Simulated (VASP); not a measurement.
# Ho2O (P4_2/nmc) in VASP: further runs

Runs on Ho2O. Level: PBE. Tasks: single point.

Program: VASP 6.6.1. These are calculated values, not measurements. Logs are shortened: lines on timing, memory, paths and dates and some standing lists are left out, and cuts for length are marked.

### Step 1. The cell of the first run

Symmetry: P4_2/nmc, No. 137, tetragonal system. Conventional cell: a = 3.710 Å, b = 3.710 Å, c = 10.446 Å, α = 90.00°, β = 90.00°, γ = 90.00°. Within 2.9 Å of Ho (site symmetry 2mm) lie 2 O at 2.21 Å. O (site symmetry -4m2) has 4 Ho at 2.21 Å within 2.9 Å.

The cell was generated, and may not be a known phase.

### Step 2. Single point, PBE

INCAR

```
PREC     = Accurate       # precision mode
ENCUT    = 600            # plane-wave cutoff, eV
EDIFF    = 1E-6           # SCF threshold, eV
ISMEAR   = 0              # smearing method
SIGMA    = 0.1            # smearing width, eV
LREAL    = F              # projectors in reciprocal space
LASPH    = T              # aspherical terms in the spheres
NELM     = 200            # most SCF steps
ALGO     = Normal         # electronic algorithm
ISIF     = 2              # what is computed and relaxed
LWAVE    = F              # write WAVECAR
LCHARG   = F              # write CHGCAR
GGA      = PE             # functional
NBANDS   = 33             # bands
GGA_COMPAT= F            
LMAXMIX  = 6              # l up to which the mixer works
```

KPOINTS

```
Automatic mesh
0
Gamma
  8 8 4
```

POSCAR

```
Ho2O
1.0
    3.7097642859      0.0000000000      0.0000000000
    0.0000000000      3.7097642859      0.0000000000
    0.0000000000      0.0000000000     10.4457094242
Ho O
4 2
Direct
    0.5000000000      0.0000000000      0.1142347172
    0.5000000000      0.0000000000      0.6142347172
    0.0000000000      0.5000000000      0.3857652828
    0.0000000000      0.5000000000      0.8857652828
    0.0000000000      0.0000000000      0.5000000000
    0.5000000000      0.5000000000      0.0000000000
```

Potentials or basis: VASP PAW PBE potentials, release 64 (Ho_3, O), 4f in core.

Run with:

```bash
$ cat potpaw_PBE.64/Ho_3/POTCAR potpaw_PBE.64/O/POTCAR > POTCAR
$ mpirun -np 1 vasp_std > vasp.out
```

OUTCAR:

```text
PREC = Accurate
   ENCUT = 600
   EDIFF = 1E-6
   ISMEAR = 0
   LREAL = F
   LASPH = T
   NELM = 200
   ISIF = 2
   GGA = PE

 ion  position               nearest neighbor table
   1  0.500  0.000  0.114-   6 2.21   6 2.21   4 3.55   4 3.55   4 3.55   4 3.55
   2  0.500  0.000  0.614-   5 2.21   5 2.21   3 3.55   3 3.55   3 3.55   3 3.55
   3  0.000  0.500  0.386-   5 2.21   5 2.21   2 3.55   2 3.55   2 3.55   2 3.55
   4  0.000  0.500  0.886-   6 2.21   6 2.21   1 3.55   1 3.55   1 3.55   1 3.55
   5  0.000  0.000  0.500-   2 2.21   3 2.21   3 2.21   2 2.21
   6  0.500  0.500  0.000-   1 2.21   4 2.21   1 2.21   4 2.21

  LATTYP: Found a simple tetragonal cell.
 ALAT       =     3.7097642859
 C/A-ratio  =     2.8157339980

  Lattice vectors:

 A1 = (   3.7097642859,   0.0000000000,   0.0000000000)
 A2 = (   0.0000000000,   3.7097642859,   0.0000000000)
 A3 = (   0.0000000000,   0.0000000000,  10.4457094242)

Analysis of symmetry for initial positions (statically):
=====================================================================
 Subroutine PRICEL returns:
 Original cell was already a primitive cell.

 Routine SETGRP: Setting up the symmetry group for a
 simple tetragonal supercell.

 Subroutine GETGRP returns: Found 16 space group operations
 (whereof  8 operations were pure point group operations)
 out of a pool of 16 trial point group operations.

The static configuration has the point symmetry D_2d.
 The point group associated with its full space group is D_4h.

Analysis of symmetry for dynamics (positions and initial velocities):
=====================================================================
 Subroutine PRICEL returns:
 Original cell was already a primitive cell.

 Routine SETGRP: Setting up the symmetry group for a
 simple tetragonal supercell.

 Subroutine GETGRP returns: Found 16 space group operations
 (whereof  8 operations were pure point group operations)
 out of a pool of 16 trial point group operations.

The dynamic configuration has the point symmetry D_2d.
 The point group associated with its full space group is D_4h.

 Subroutine INISYM returns: Found 16 space group operations
 (whereof  8 operations are pure point group operations),
 and found     1 'primitive' translations

----------------------------------------------------------------------------------------

                                     Primitive cell

  volume of cell :     143.7575

  direct lattice vectors                    reciprocal lattice vectors
[... 101 lines left out ...]
   ISIF   =      2    stress and relaxation
   ISYM   =      2    0-nonsym 1-usesym 2-fastsym
   POTIM  = 0.5000    time-step for ionic-motion
   TEBEG  =    0.0;   TEEND  =   0.0 temperature during run
   PSTRESS=    0.0 pullay stress
   NELECT =      48.0000    total number of electrons
   NUPDOWN=      -1.0000    fix difference up-down
   EMIN   =  10.00;   EMAX   =-10.00  energy-range for DOS
   EFERMI =   0.00;   METHOD = LEGACY
   ISMEAR =     0;   SIGMA  =   0.10  broadening in eV -4-tet -1-fermi 0-gaus
   EFERMI_NEDOS =   21; number of points for ismear=-14 and -15
   IALGO  =     38    algorithm
   IMIX   =      4    mixing-type and parameters
     AMIX     =   0.40;   BMIX     =  1.00
     AMIX_MAG =   1.60;   BMIX_MAG =  1.00
  volume/ion in A,a.u.               =      23.96       161.69
  Fermi-wavevector in a.u.,A,eV,Ry     =   1.135739  2.146235 17.550184  1.289902
  Thomas-Fermi vector in A             =   2.272443
   LORBIT       =      0    0 simple, 1 ext, 2 COOP (PROOUT), +10 PAW based schemes
   GGA     = PE    functional components
   LHFCALC =     F    Hartree Fock is set to
   AEXX    =    0.0000 exact exchange contribution
   IVDW    =     0    specifies the selected vdW correction
   LEPSILON=     F    determine dielectric tensor
   LRPA    =     F    only Hartree local field effects (RPA)
 non-spin polarized calculation
 Gauss-broadening in eV      SIGMA  =   0.10
  energy-cutoff  :      600.00
  volume of cell :      143.76
 maximum number of plane-waves:      4850
 NGX is ok and might be reduce to    30
   NGX = 15   NGY = 15   NGZ = 41

 number of electron      47.9999995 magnetization

 Free energy of the ion-electron system (eV)
  ---------------------------------------------------
  ext. energy  EPLUGINS =         0.00000000
  ---------------------------------------------------
  free energy    TOTEN  =       -39.50527682 eV

  energy without entropy =      -39.49172045  energy(sigma->0) =      -39.49849863

 E-fermi :   3.2388     XC(G=0):  -9.7515

 val. band max:        3.2371802567   @ k =   0.5000   0.5000   0.0000
 cond. band min:       3.2683766759   @ k =   0.5000   0.5000   0.2500
 fundamental gap:      0.0311964191
 Fermi energy:         3.2388423198

 k-point     1 :       0.0000    0.0000    0.0000
  band No.  band energies     occupation
      1     -21.5477      2.00000
      2     -21.4490      2.00000
      3     -21.0223      2.00000
      4     -21.0223      2.00000
      5     -20.9825      2.00000
      6     -20.9825      2.00000
[... 853 lines left out ...]
     32       5.9926      0.00000
     33       6.9718      0.00000

 [... further k-points ...]

------------------------ aborting loop because EDIFF is reached ----------------------------------------

  FORCE on cell =-STRESS in cart. coord.  units (eV):
  Direction    XX          YY          ZZ          XY          YZ          ZX
  --------------------------------------------------------------------------------------
  -------------------------------------------------------------------------------------
  Total        0.8261252      0.8261252      0.7009591      0.0000000      0.0000000      0.0000000
  in kB        9.2071644      9.2071644      7.8121884      0.0000000      0.0000000      0.0000000
  external PRESSURE =       8.7421724 kB  Pullay stress =       0.0000000 kB

 VOLUME and BASIS-vectors are now :
 -----------------------------------------------------------------------------
  energy-cutoff  :      600.00
  volume of cell :      143.76
      direct lattice vectors                 reciprocal lattice vectors
     3.709764286  0.000000000  0.000000000     0.269558905  0.000000000  0.000000000
     0.000000000  3.709764286  0.000000000     0.000000000  0.269558905  0.000000000
     0.000000000  0.000000000 10.445709424     0.000000000  0.000000000  0.095733086

 POSITION                                       TOTAL-FORCE (eV/Angst)
 -----------------------------------------------------------------------------------
      1.85488      0.00000      1.19326        -0.000000      0.000000      0.130270
      1.85488      0.00000      6.41612        -0.000000      0.000000      0.130270
      0.00000      1.85488      4.02959        -0.000000     -0.000000     -0.130270
      0.00000      1.85488      9.25245         0.000000     -0.000000     -0.130270
      0.00000      0.00000      5.22285        -0.000000     -0.000000      0.000000
      1.85488      1.85488      0.00000         0.000000      0.000000      0.000000
 -----------------------------------------------------------------------------------
    total drift:                                0.000000      0.000000     -0.000000

  FREE ENERGIE OF THE ION-ELECTRON SYSTEM (eV)
  ---------------------------------------------------
  free  energy   TOTEN  =       -39.5052768156 eV

  energy  without entropy=      -39.4917204506  energy(sigma->0) =      -39.49849863
```

Run time: 4.7 min. Hardware: 1 thread of Intel Xeon Platinum 8124M at 3.00GHz (Skylake/Cascade Lake), shared host; peak memory 0.39 GiB.

Results:

* Free energy: -39.5053 eV
* Pressure: 0.9 GPa
* Largest force: 0.130 eV/Å
* Band gap on the k mesh: zero (bands 24 and 25 overlap by 0.19 eV)

Forces in eV/Å, atoms in the order of the input:
```
Ho   0.000  0.000  0.130
Ho   0.000  0.000  0.130
Ho   0.000  0.000 -0.130
Ho   0.000  0.000 -0.130
O    0.000  0.000  0.000
O    0.000  0.000  0.000
```

Caveat: spin-orbit coupling is left out, which moves the levels of the heavy elements; the 4f electrons are frozen in the core, so they carry no moment and show no levels; the run has no spin polarisation.

### Step 3. Single point, PBE

INCAR

```
SYSTEM = Ho2O
ALGO = Normal ; EDIFF = 1E-6
ENCUT = 600 ; GGA = PE
GGA_COMPAT = .False. ; ISIF = 2
ISMEAR = 0 ; LASPH = .True.
LCHARG = .False. ; LMAXMIX = 6
LREAL = .False. ; LWAVE = .False.
NBANDS = 33 ; NELM = 200
PREC = Accurate ; SIGMA = 0.1
```

KPOINTS

```
k-points
0
Gamma
  8 8 4
  0 0 0
```

POSCAR

```
Ho2O
1.0
    3.7093217779      0.0000000000      0.0000000000
    0.0000000000      3.7093217779      0.0000000000
    0.0000000000      0.0000000000     10.4453551325
Ho O
4 2
Direct
    0.5000000000      0.0000000000      0.1142141800
    0.5000000000      0.0000000000      0.6142141800
    0.0000000000      0.5000000000      0.3857858200
    0.0000000000      0.5000000000      0.8857858200
    0.0000000000      0.0000000000      0.5000000000
    0.5000000000      0.5000000000      0.0000000000
```

Potentials or basis: VASP PAW PBE potentials, release 64 (Ho_3, O), 4f in core.

Run with:

```bash
$ cat potpaw_PBE.64/Ho_3/POTCAR potpaw_PBE.64/O/POTCAR > POTCAR
$ mpirun -np 1 vasp_std > vasp.out
```

It took 5.3 min on 1 thread of Intel Xeon Platinum 8124M at 3.00GHz (Skylake/Cascade Lake), shared host; peak memory 0.39 GiB.

It converged, with:

```yaml
Free_energy: -39.5049 eV
Pressure: 0.9 GPa
Largest_force: 0.135 eV/Å
Band_gap_on_the_k_mesh: zero (bands 24 and 25 overlap by 0.19 eV)
```

Forces in eV/Å, atoms in the order of the input:
```
Ho   0.000  0.000  0.135
Ho   0.000  0.000  0.135
Ho   0.000  0.000 -0.135
Ho   0.000  0.000 -0.135
O    0.000  0.000  0.000
O    0.000  0.000  0.000
```

Stress tensor (GPa, compression positive):
```
0.96 0.00 0.00
0.00 0.96 0.00
0.00 0.00 0.78
```

Levels at points of the mesh, in eV from the Fermi level:
| k point | band 21 | band 22 | band 23 | band 24 | band 25 | band 26 | band 27 | band 28 |
| --- | --- | --- | --- | --- | --- | --- | --- | --- |
| (0.00, 0.00, 0.00) | -3.97 | -2.27 | -2.11 | -0.78 | 0.76 | 1.25 | 1.40 | 2.74 |
| (0.50, 0.00, 0.00) | -1.52 | -1.52 | -0.79 | -0.79 | 0.50 | 0.50 | 1.76 | 1.76 |
| (0.50, 0.50, 0.00) | -0.58 | -0.58 | 0.00 | 0.00 | 0.28 | 0.28 | 0.33 | 0.33 |
| (0.00, 0.00, 0.50) | -3.43 | -3.43 | -1.08 | -1.08 | 0.71 | 0.71 | 2.53 | 2.53 |
| (0.50, 0.00, 0.50) | -1.56 | -1.56 | -0.65 | -0.65 | 0.35 | 0.35 | 1.71 | 1.71 |
| (0.50, 0.50, 0.50) | -0.58 | -0.58 | 0.12 | 0.12 | 0.12 | 0.12 | 0.34 | 0.34 |

Caveat: spin-orbit coupling is left out, which moves the levels of the heavy elements; the 4f electrons are frozen in the core, so they carry no moment and show no levels; the run has no spin polarisation.

[end of part 1 of 3]

The gap in the log of VASP goes by the Fermi energy; the results here count the filled bands.